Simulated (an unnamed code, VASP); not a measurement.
# Two plane-wave programs on Cs

```
CELL_PARAMETERS angstrom
9.12681 0.00000 0.00000
-4.56340 7.90405 0.00000
0.00000 0.00000 5.48554
ATOMIC_POSITIONS crystal
Cs 0.00000 0.00000 0.00000
Cs 0.33333 0.66667 0.50000
Cs 0.66667 0.33333 0.50000
```

Alike in both runs: task single point; functional RPBE; k mesh 5 × 5 × 7; occupations fermi-dirac, width 0.1 eV; no spin polarisation.

|  | VASP | unnamed code |
| --- | --- | --- |
| version | VASP 6.6.1 | unnamed code |
| potentials or method | VASP PAW PBE potentials, release 64 (Cs_sv) | plane waves (420 eV) with PAW, scalar-relativistic |
| plane-wave cutoff (eV) | 520 | 420 |
| valence electrons in the cell | 27 | 27 |

```tsv
	VASP	unnamed code	unnamed code less VASP
pressure (GPa)	0.0	0.0	0.00
```

VASP's potentials were made for PBE, not for RPBE.

Neither program's run includes spin-orbit coupling.

How long it took:

- unnamed code: 2.9 s of wall time on 2 threads of an Intel Xeon 6975P-C (Granite Rapids).

Each run was timed once on a shared host, so it is rough. A time includes anything else that the run computed. The unnamed code was a development build.
